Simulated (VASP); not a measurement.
# InGaSeS4 (P222) in VASP: further runs

The runs below take InGaSeS4 through single point, with PBE.

All numbers are computed with VASP 6.6.1; they aren't measurements. Logs are shortened: lines on timing, memory, paths and dates and some standing lists are left out, and cuts for length are marked.

## 1. The cell of the first run

Symmetry: P222, No. 16, orthorhombic system. Conventional cell: a = 5.226 Å, b = 5.591 Å, c = 6.371 Å, α = 90.00°, β = 90.00°, γ = 90.00°. In (site symmetry 222) has 4 S at 2.51 Å within 3.3 Å. Within 3.1 Å of Ga (site symmetry 222) lie 4 S at 2.33 Å. Within 3.4 Å of Se (site symmetry 222) lie 4 S at 2.61 Å. Within 3.1 Å of S (site symmetry 1) lie 1 Ga at 2.33 Å and 1 In at 2.51 Å and 1 Se at 2.61 Å.

## 2. Single point, PBE

INCAR reads:

```
ALGO     = Normal         # electronic algorithm
EDIFF    = 1E-6           # SCF threshold, eV
ENCUT    = 500            # plane-wave cutoff, eV
GGA      = PE             # functional
GGA_COMPAT= False        
ISIF     = 2              # what is computed and relaxed
ISMEAR   = 0              # smearing method
LASPH    = True           # aspherical terms in the spheres
LCHARG   = False          # write CHGCAR
LREAL    = False          # projectors in reciprocal space
LWAVE    = False          # write WAVECAR
NBANDS   = 37             # bands
NELM     = 120            # most SCF steps
PREC     = Accurate       # precision mode
SIGMA    = 0.15           # smearing width, eV
```

KPOINTS reads:

```
k-points
0
Gamma
  2 2 2
```

POSCAR reads:

```
InGaSeS4
1.0
    5.5912053996      0.0000000000      0.0000000000
    0.0000000000      5.2260574307      0.0000000000
    0.0000000000      0.0000000000      6.3712796954
In Ga Se S
1 1 1 4
Direct
    0.0000000000      0.0000000000      0.0000000000
    0.5000000000      0.5000000000      0.0000000000
    0.5000000000      0.0000000000      0.5000000000
    0.7427896320      0.2740684506      0.7678547466
    0.2572103680      0.7259315494      0.7678547466
    0.7427896320      0.7259315494      0.2321452534
    0.2572103680      0.2740684506      0.2321452534
```

Potentials or basis: VASP PAW PBE potentials, release 64 (In_d, Ga_d, Se, S).

Run with:

```sh
$ cat potpaw_PBE.64/In_d/POTCAR potpaw_PBE.64/Ga_d/POTCAR potpaw_PBE.64/Se/POTCAR potpaw_PBE.64/S/POTCAR > POTCAR
$ mpirun -np 1 vasp_std > vasp.out
```

OUTCAR:

```text
EDIFF = 1E-6
   ENCUT = 500
   GGA = PE
   ISIF = 2
   ISMEAR = 0
   LASPH = True
   LREAL = False
   NELM = 120
   PREC = Accurate

 ion  position               nearest neighbor table
   1  0.000  0.000  0.000-   4 2.51   5 2.51   6 2.51   7 2.51
   2  0.500  0.500  0.000-   4 2.33   5 2.33   6 2.33   7 2.33
   3  0.500  0.000  0.500-   4 2.61   5 2.61   6 2.61   7 2.61
   4  0.743  0.274  0.768-   2 2.33   1 2.51   3 2.61
   5  0.257  0.726  0.768-   2 2.33   1 2.51   3 2.61
   6  0.743  0.726  0.232-   2 2.33   1 2.51   3 2.61
   7  0.257  0.274  0.232-   2 2.33   1 2.51   3 2.61

  LATTYP: Found a simple orthorhombic cell.
 ALAT       =     5.2260574307
 B/A-ratio  =     1.0698706384
 C/A-ratio  =     1.2191369459

  Lattice vectors:

 A1 = (   0.0000000000,  -5.2260574307,   0.0000000000)
 A2 = (   5.5912053996,   0.0000000000,   0.0000000000)
 A3 = (   0.0000000000,   0.0000000000,   6.3712796954)

Analysis of symmetry for initial positions (statically):
=====================================================================
 Subroutine PRICEL returns:
 Original cell was already a primitive cell.

 Routine SETGRP: Setting up the symmetry group for a
 simple orthorhombic supercell.

 Subroutine GETGRP returns: Found  4 space group operations
 (whereof  4 operations were pure point group operations)
 out of a pool of  8 trial point group operations.

The static configuration has the point symmetry D_2 .

Analysis of symmetry for dynamics (positions and initial velocities):
=====================================================================
 Subroutine PRICEL returns:
 Original cell was already a primitive cell.

 Routine SETGRP: Setting up the symmetry group for a
 simple orthorhombic supercell.

 Subroutine GETGRP returns: Found  4 space group operations
 (whereof  4 operations were pure point group operations)
 out of a pool of  8 trial point group operations.

The dynamic configuration has the point symmetry D_2 .

 Subroutine INISYM returns: Found  4 space group operations
 (whereof  4 operations are pure point group operations),
 and found     1 'primitive' translations

----------------------------------------------------------------------------------------

                                     Primitive cell

  volume of cell :     186.1685

  direct lattice vectors                    reciprocal lattice vectors
     5.591205400  0.000000000  0.000000000     0.178852310  0.000000000  0.000000000
     0.000000000  5.226057431  0.000000000     0.000000000  0.191348835  0.000000000
     0.000000000  0.000000000  6.371279695     0.000000000  0.000000000  0.156954340

  length of vectors
     5.591205400  5.226057431  6.371279695     0.178852310  0.191348835  0.156954340

  position of ions in fractional coordinates (direct lattice)
     0.000000000  0.000000000  0.000000000
     0.500000000  0.500000000  0.000000000
     0.500000000  0.000000000  0.500000000
     0.742789632  0.274068451  0.767854747
     0.257210368  0.725931549  0.767854747
     0.742789632  0.725931549  0.232145253
     0.257210368  0.274068451  0.232145253

  ion indices of the primitive-cell ions
   primitive index   ion index
                 1           1
                 2           2
                 3           3
                 4           4
                 5           5
                 6           6
                 7           7

----------------------------------------------------------------------------------------

 KPOINTS: k-points

Automatic generation of k-mesh.
 Grid dimensions read from file:
 generate k-points for:    2    2    2

 Generating k-lattice:

  Cartesian coordinates                     Fractional coordinates (reciprocal lattice)
     0.089426155  0.000000000  0.000000000     0.500000000  0.000000000  0.000000000
     0.000000000  0.095674417  0.000000000     0.000000000  0.500000000  0.000000000
     0.000000000  0.000000000  0.078477170     0.000000000  0.000000000  0.500000000

  Length of vectors
     0.089426155  0.095674417  0.078477170

  Shift w.r.t. Gamma in fractional coordinates (k-lattice)
     0.000000000  0.000000000  0.000000000

 Subroutine IBZKPT returns following result:
 ===========================================

 Found      8 irreducible k-points:

 Following reciprocal coordinates:
            Coordinates               Weight
  0.000000  0.000000  0.000000      1.000000
  0.500000  0.000000  0.000000      1.000000
  0.000000  0.500000  0.000000      1.000000
  0.500000  0.500000  0.000000      1.000000
  0.000000  0.000000  0.500000      1.000000
  0.500000  0.000000  0.500000      1.000000
  0.000000  0.500000  0.500000      1.000000
  0.500000  0.500000  0.500000      1.000000
   k-points           NKPTS =      8   k-points in BZ     NKDIM =      8   number of bands    NBANDS=     37
   number of dos      NEDOS =    301   number of ions     NIONS =      7
   total plane-waves  NPLWV =  80640
   dimension x,y,z NGX =    42 NGY =   40 NGZ =   48
   dimension x,y,z NGXF=    84 NGYF=   80 NGZF=   96
   ions per type =               1   1   1   4
   NGX,Y,Z   is equivalent  to a cutoff of  12.49, 12.72, 12.52 a.u.
   NGXF,Y,Z  is equivalent  to a cutoff of  24.98, 25.45, 25.05 a.u.
 SYSTEM =  unknown system
   PREC   = accura    normal or accurate (medium, high low for compatibility)
   ISTART =      0    job   : 0-new  1-cont  2-samecut
   ICHARG =      2    charge: 1-file 2-atom 10-const
   ISPIN  =      1    spin polarized calculation?
   LNONCOLLINEAR =      F non collinear calculations
   LSORBIT =      F    spin-orbit coupling
   LASPH  =      T    aspherical Exc in radial PAW
   ENCUT  =  500.0 eV  36.75 Ry    6.06 a.u.  10.19  9.53 11.62*2*pi/ulx,y,z
   NELM   =    120;   NELMIN=  2; NELMDL= -5     # of ELM steps
   EDIFF  = 0.1E-05   stopping-criterion for ELM
   LREAL  =      F    real-space projection
   EDIFFG = 0.1E-04   stopping-criterion for IOM
   NSW    =      0    number of steps for IOM
   IBRION =     -1    ionic relax: 0-MD 1-quasi-New 2-CG
   NFREE  =      0    steps in history (QN), initial steepest desc. (CG)
   ISIF   =      2    stress and relaxation
   ISYM   =      2    0-nonsym 1-usesym 2-fastsym
   POTIM  = 0.5000    time-step for ionic-motion
   TEBEG  =    0.0;   TEEND  =   0.0 temperature during run
   PSTRESS=    0.0 pullay stress
   NELECT =      56.0000    total number of electrons
   NUPDOWN=      -1.0000    fix difference up-down
   EMIN   =  10.00;   EMAX   =-10.00  energy-range for DOS
   EFERMI =   0.00;   METHOD = LEGACY
   ISMEAR =     0;   SIGMA  =   0.15  broadening in eV -4-tet -1-fermi 0-gaus
   EFERMI_NEDOS =   21; number of points for ismear=-14 and -15
   IALGO  =     38    algorithm
   IMIX   =      4    mixing-type and parameters
     AMIX     =   0.40;   BMIX     =  1.00
     AMIX_MAG =   1.60;   BMIX_MAG =  1.00
  volume/ion in A,a.u.               =      26.60       179.48
  Fermi-wavevector in a.u.,A,eV,Ry     =   1.096904  2.072849 16.370517  1.203199
  Thomas-Fermi vector in A             =   2.233255
   LORBIT       =      0    0 simple, 1 ext, 2 COOP (PROOUT), +10 PAW based schemes
   GGA     = PE    functional components
   LHFCALC =     F    Hartree Fock is set to
   AEXX    =    0.0000 exact exchange contribution
   IVDW    =     0    specifies the selected vdW correction
   LEPSILON=     F    determine dielectric tensor
   LRPA    =     F    only Hartree local field effects (RPA)
 non-spin polarized calculation
 Gauss-broadening in eV      SIGMA  =   0.15
  energy-cutoff  :      500.00
  volume of cell :      186.17
 maximum number of plane-waves:      4736
 NGX is ok and might be reduce to    42

 number of electron      56.0000007 magnetization

 Free energy of the ion-electron system (eV)
  ---------------------------------------------------
  ext. energy  EPLUGINS =         0.00000000
  ---------------------------------------------------
  free energy    TOTEN  =       -26.74514726 eV

  energy without entropy =      -26.73302877  energy(sigma->0) =      -26.73908802

 E-fermi :   3.2501     XC(G=0):  -8.5817

 val. band max:        3.1306209605   @ k =   0.0000   0.0000   0.0000
 cond. band min:       3.3805861185   @ k =   0.0000   0.0000   0.5000
 fundamental gap:      0.2499651580
 Fermi energy:         3.2500879623

 k-point     1 :       0.0000    0.0000    0.0000
  band No.  band energies     occupation
      1     -12.0564      2.00000
      2     -12.0292      2.00000
      3     -12.0229      2.00000
      4     -11.8653      2.00000
      5     -11.8284      2.00000
      6     -11.6652      2.00000
[... 29 lines left out ...]
     36       8.3822      0.00000
     37       9.6500      0.00000

 k-point     2 :       0.5000    0.0000    0.0000
  band No.  band energies     occupation
      1     -12.0624      2.00000
      2     -12.0062      2.00000
      3     -12.0039      2.00000
      4     -11.8860      2.00000
      5     -11.8259      2.00000
      6     -11.8074      2.00000
[... 29 lines left out ...]
     36       8.4544      0.00000
     37       9.0374      0.00000

 k-point     3 :       0.0000    0.5000    0.0000
  band No.  band energies     occupation
      1     -12.0676      2.00000
      2     -12.0339      2.00000
      3     -12.0057      2.00000
      4     -11.8585      2.00000
      5     -11.8276      2.00000
      6     -11.7341      2.00000
[... 29 lines left out ...]
     36       8.6083      0.00000
     37       9.2466      0.00000
[... 121 lines left out ...]
 k-point     7 :       0.0000    0.5000    0.5000
  band No.  band energies     occupation
      1     -12.0859      2.00000
      2     -12.0351      2.00000
      3     -12.0082      2.00000
      4     -11.8570      2.00000
      5     -11.8276      2.00000
      6     -11.7327      2.00000
[... 29 lines left out ...]
     36       8.1675      0.00000
     37       8.4299      0.00000

 k-point     8 :       0.5000    0.5000    0.5000
  band No.  band energies     occupation
      1     -12.0986      2.00000
      2     -12.0701      2.00000
      3     -11.9810      2.00000
      4     -11.8538      2.00000
      5     -11.8318      2.00000
      6     -11.7283      2.00000
[... 29 lines left out ...]
     36       8.6692      0.00000
     37       8.7080      0.00000

------------------------ aborting loop because EDIFF is reached ----------------------------------------

  FORCE on cell =-STRESS in cart. coord.  units (eV):
  Direction    XX          YY          ZZ          XY          YZ          ZX
  --------------------------------------------------------------------------------------
  -------------------------------------------------------------------------------------
  Total       -0.1081358     -0.3676529     -0.3511041      0.0000000      0.0000000      0.0000000
  in kB       -0.9306226     -3.1640420     -3.0216222      0.0000000      0.0000000      0.0000000
  external PRESSURE =      -2.3720956 kB  Pullay stress =       0.0000000 kB

 VOLUME and BASIS-vectors are now :
 -----------------------------------------------------------------------------
  energy-cutoff  :      500.00
  volume of cell :      186.17
      direct lattice vectors                 reciprocal lattice vectors
     5.591205400  0.000000000  0.000000000     0.178852310  0.000000000  0.000000000
     0.000000000  5.226057431  0.000000000     0.000000000  0.191348835  0.000000000
     0.000000000  0.000000000  6.371279695     0.000000000  0.000000000  0.156954340

 POSITION                                       TOTAL-FORCE (eV/Angst)
 -----------------------------------------------------------------------------------
      0.00000      0.00000      0.00000         0.000000      0.000000     -0.000000
      2.79560      2.61303      0.00000         0.000000      0.000000     -0.000000
      2.79560      0.00000      3.18564         0.000000      0.000000     -0.000000
      4.15309      1.43230      4.89222        -0.038858     -0.021831      0.055633
      1.43812      3.79376      4.89222         0.038858      0.021831      0.055633
      4.15309      3.79376      1.47906        -0.038858      0.021831     -0.055633
      1.43812      1.43230      1.47906         0.038858     -0.021831     -0.055633
 -----------------------------------------------------------------------------------
    total drift:                               -0.000000     -0.000000     -0.000000

  FREE ENERGIE OF THE ION-ELECTRON SYSTEM (eV)
  ---------------------------------------------------
  free  energy   TOTEN  =       -26.7451472644 eV

  energy  without entropy=      -26.7330287697  energy(sigma->0) =      -26.73908802
```

It took 60 s on 1 thread of Intel Xeon 8481C, shared host; peak memory 0.29 GiB.

What came out:

| Property | Result |
| --- | --- |
| Free energy | -26.7451 eV |
| Pressure | -0.2 GPa |
| Largest force | 0.071 eV/Å |
| Band gap on the k mesh | zero (bands 28 and 29 overlap by 0.53 eV) |

Forces on the atoms (eV/Å):
```
In   0.000  0.000  0.000
Ga   0.000  0.000  0.000
Se   0.000  0.000  0.000
S   -0.039 -0.022  0.056
S    0.039  0.022  0.056
S   -0.039  0.022 -0.056
S    0.039 -0.022 -0.056
```

Stress tensor (GPa, compression positive):
```
-0.09  0.00  0.00
 0.00 -0.32  0.00
 0.00  0.00 -0.30
```

Caveat: the k points lie up to 0.60 Å⁻¹ apart, too coarse for converged energies and pressures of a metal; spin-orbit coupling is left out, which moves the levels of the heavy elements.

[end of part 1 of 2]

The gap in the log of VASP goes by the Fermi energy; the results here count the filled bands.